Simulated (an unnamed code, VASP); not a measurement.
**NaAl in VASP and in the unnamed code**

```
CELL_PARAMETERS angstrom
3.67690 0.00000 0.00000
0.00000 3.67690 0.00000
0.00000 0.00000 3.67690
ATOMIC_POSITIONS crystal
Na 0.00000 0.00000 0.00000
Al 0.50000 0.50000 0.50000
```

Alike in both runs: task relaxation of cell and atoms; functional LDA; k mesh 11 × 11 × 11; occupations fermi-dirac, width 0.05 eV; no spin polarisation.

|  | VASP | unnamed code |
| --- | --- | --- |
| version | VASP 6.6.1 | unnamed code |
| potentials or method | VASP PAW LDA potentials, release 64 (Na_pv, Al) | PAW with the unnamed code's default frozen-core files, scalar-relativistic |
| plane-wave cutoff (eV) | 500 | 420 |
| valence electrons in the cell | 10 | 12 |

|  | VASP | unnamed code | unnamed code less VASP |
| --- | --- | --- | --- |
| relaxed volume (Å³/atom) | 21.76 | 21.77 | +0.012 |
| relaxed length of the cell vector where the two differ most in proportion (Å) | 3.517 | 3.518 | +0.0007 |

LDA's correlation is that of Perdew and Zunger in VASP and of Perdew and Wang (1992) in the unnamed code. VASP's potentials hold 10 valence electrons a cell and the unnamed code's 12, so a difference there can come from the potentials and not from the codes.

Run times:

|  | VASP | unnamed code |
| --- | --- | --- |
| wall time | not given | 5.6 s |
| run on | 1 core | 1 thread |
| processor | Intel Xeon 8259CL | Intel Xeon Platinum 8488C (Sapphire Rapids) |
| launch command | `mpirun -np 1 vasp_std > vasp.out` | `dft run input.yaml --threads 1 --pin off --max-ram 2048MiB --backend cpu --events-out ev --progress --plain --runs-dir out` |

Each run was timed once on a host shared with other jobs, which can slow it. The unnamed code's time covers its whole relaxation, of 6 steps. The unnamed code was a development build. These times show the scale of the cost.
